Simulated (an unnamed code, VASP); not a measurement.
**One calculation of GaN, two programs**

```
CELL_PARAMETERS angstrom
3.15180 0.00000 0.00000
-1.57590 2.72954 0.00000
0.00000 0.00000 5.13848
ATOMIC_POSITIONS crystal
Ga 0.66667 0.33333 0.49930
Ga 0.33333 0.66667 0.99930
N 0.66667 0.33333 0.87570
N 0.33333 0.66667 0.37570
```

Alike in both runs: functional LDA; k mesh 12 × 12 × 6; occupations gaussian, width 0.02 eV; no spin polarisation.

The unnamed code relaxed the structure, and its values are those at the end. VASP's run is a single point on that final structure, the one shown.

|  | VASP | unnamed code |
| --- | --- | --- |
| version | VASP 6.6.1 | unnamed code |
| potentials or method | VASP PAW LDA potentials, release 64 (Ga_d, N_h) | scalar-relativistic, plane waves, PAW |
| plane-wave cutoff (eV) | 1330 | 420 |
| valence electrons in the cell | 36 | 36 |

```csv
,VASP,unnamed code,unnamed code less VASP
gap on the k mesh at the Fermi level (eV),2.15,2.13,-0.019
least direct gap on the mesh (eV),2.15,2.13,-0.019
pressure (GPa),1.2,0.0,-1.19
```

LDA's correlation is that of Perdew and Zunger in VASP and of Perdew and Wang (1992) in the unnamed code.

Time and hardware:

|  | unnamed code | VASP |
| --- | --- | --- |
| wall time | 34 s | not given |
| run on | 4 threads | 1 core |
| processor | AMD EPYC (Zen 3) | Intel Xeon Platinum 8488C (Sapphire Rapids) |
| launch command | `dft run input.yaml --threads 4 --pin off --max-ram 8192MiB --backend cpu --events-out ev --progress --plain --runs-dir out` | `mpirun -np 1 vasp_std > vasp.out` |

Each run was timed once on a shared host, so it is rough. The unnamed code's time covers its whole relaxation, of 8 steps. The unnamed code was a development build.
